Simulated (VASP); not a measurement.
Write the native input for VASP 6.6.1 that does the following.

```
Task                   : single point
Functional             : PBE
Dispersion             : D3(BJ)
Potentials or basis    : VASP PAW PBE potentials, release 64 (K_sv, I)
Cutoff                 : 500 eV
k mesh                 : 4 × 4 × 4
Occupations            : gaussian, width 0.05 eV
Spin                   : no spin polarisation
Dipole correction      : no
Further INCAR settings : ALGO = Normal; EDIFF = 1e-06; NBANDS = 15
```

The structure of KI lies in POSCAR:

```
KI
1.0
    0.0000000000      3.5800000000      3.5800000000
    3.5800000000      0.0000000000      3.5800000000
    3.5800000000      3.5800000000      0.0000000000
K I
1 1
Direct
    0.0000000000      0.0000000000      0.0000000000
    0.5000000000      0.5000000000      0.5000000000
```

The input as run:

INCAR

```
PREC = Accurate
ENCUT = 500
EDIFF = 1E-6
ISMEAR = 0
SIGMA = 0.05
LREAL = False
LASPH = True
NELM = 120
ALGO = Normal
ISIF = 2
LWAVE = False
LCHARG = False
GGA = PE
IVDW = 12
NBANDS = 15
GGA_COMPAT = False
```

KPOINTS

```
regular mesh
0
Gamma
  4 4 4
```

Potentials or basis: VASP PAW PBE potentials, release 64 (K_sv, I).

Launch:

```console
$ cat potpaw_PBE.64/K_sv/POTCAR potpaw_PBE.64/I/POTCAR > POTCAR
$ mpirun -np 1 vasp_std > vasp.out
```

It gave:

```json
{
  "Pressure": "-0.7 GPa",
  "Band gap on the k mesh": "3.87 eV",
  "Dispersion energy per atom": "-0.217 eV"
}
```

Caveat: spin-orbit coupling is left out, which moves the levels of the heavy elements.

Run time: 13 s on 1 thread of Intel(R) Xeon(R) Processor (Emerald Rapids) (shared host), peak memory 0.24 GiB.
